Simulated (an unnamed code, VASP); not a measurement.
**BeH2: VASP beside the unnamed code**

POSCAR

```
BeH2
1.0
   -2.0195860877      2.0195860877      3.0355495803
    2.0195860877     -2.0195860877      3.0355495803
    2.0195860877      2.0195860877     -3.0355495803
Be H
2 4
Direct
    0.0000000000      0.0000000000      0.0000000000
    0.7500000000      0.2500000000      0.5000000000
    0.7088135335      0.1250000000      0.0838135335
    0.3750000000      0.2911864665      0.4161864665
    0.0411864665      0.6250000000      0.9161864665
    0.8750000000      0.9588135335      0.5838135335
```

File INCAR.step1:

```
SYSTEM = BeH2
  ALGO = Normal
  EDIFF = 1E-4
  ENCUT = 520
  GGA = PE
  ISMEAR = 0
  LASPH = .True.
  LCHARG = .False.
  LREAL = .False.
  LWAVE = .True.
  NBANDS = 13
  NELM = 80
  PREC = Accurate
  SIGMA = 0.02
```

File INCAR.step2:

```
SYSTEM = BeH2
  ALGO = Normal
  EDIFF = 1E-6
  ENCUT = 520
  ISIF = 2
  ISMEAR = 0
  ISTART = 1
  LASPH = .True.
  LCHARG = .False.
  LMIXTAU = .True.
  LREAL = .False.
  LWAVE = .False.
  METAGGA = R2SCAN
  NBANDS = 13
  NELM = 80
  PREC = Accurate
  SIGMA = 0.02
```

File KPOINTS:

```
k-points
0
Gamma
  8 8 8
  0 0 0
```

Input for the unnamed code:

```yaml
crystal:
  lattice:
    - [-2.0195860877, 2.0195860877, 3.0355495803]
    - [2.0195860877, -2.0195860877, 3.0355495803]
    - [2.0195860877, 2.0195860877, -3.0355495803]
  atoms:
    - { symbol: Be, position: [0.0, 0.0, 0.0] }
    - { symbol: Be, position: [0.75, 0.25, 0.5] }
    - { symbol: H, position: [0.7088135335, 0.125, 0.0838135335] }
    - { symbol: H, position: [0.375, 0.2911864665, 0.4161864665] }
    - { symbol: H, position: [0.0411864665, 0.625, 0.9161864665] }
    - { symbol: H, position: [0.875, 0.9588135335, 0.5838135335] }
basis:
  ecutwfc: 500
kpoints:
  mp_grid: { grid: [8, 8, 8] }
  band_path:
    path:
      - [[0.0, 0.0, 0.0], [0.0, 0.0, 0.5], [0.25, 0.25, 0.25], [0.0, 0.5, 0.0], [0.0, 0.0, 0.0], [0.5, 0.5, -0.5], [0.36065985, 0.63934015, -0.36065985]]
      - [[-0.36065985, 0.36065985, 0.36065985], [0.0, 0.0, 0.0]]
      - [[0.0, 0.0, 0.5], [-0.22131971, 0.22131971, 0.5]]
      - [[0.5, 0.5, -0.22131971], [0.5, 0.5, -0.5]]
    npoints: 14
hamiltonian:
  xc: r2scan
scf:
  occupations: { method: gaussian, width: 0.02 }
  n_extra_bands: 15
output:
  forces: true
  stress: true
  eigenvalues: true
  populations: true
  dos: { projected: true, de: 0.02, nscf_kmesh: { grid: [12, 12, 12] } }
  bader: true
```

Alike in both runs: task single point; functional r2SCAN; k mesh 8 × 8 × 8; occupations gaussian, width 0.02 eV; no spin polarisation.

```csv
,VASP,unnamed code
version,VASP 6.6.1,unnamed code
potentials or method,"VASP PAW PBE potentials, release 64 (Be, H), cutoff 520 eV","scalar-relativistic, plane waves, PAW"
valence electrons in the cell,8,8
```

|  | VASP | unnamed code | unnamed code less VASP |
| --- | --- | --- | --- |
| gap on the k mesh at the Fermi level (eV) | 5.18 | 5.18 | +0.002 |
| least direct gap on the mesh (eV) | 6.40 | 6.40 | -0.001 |
| pressure (GPa) | -0.7 | -0.8 | -0.10 |
| traceless stress, the component that is largest in VASP (GPa) | 0.13 | 0.20 | +0.070 |
| rms of the force components (eV/Å) | 0.009 | 0.016 | +0.0072 |

VASP's potentials were made for PBE, not for r2SCAN. Atom by atom the forces differ by 0.007 eV/Å (rms over components).

How long it took:

- unnamed code: 88 s of wall time on 1 thread of an Arm Neoverse V1, started by `dft run input.yaml --threads 1 --pin off --max-ram 2560MiB --backend cpu --events-out ev --progress --plain --runs-dir out`.

Each time is that of a single run on a shared host, so it is rough. A time includes anything else that the run computed. The unnamed code was a development build. These times show the scale of the cost.
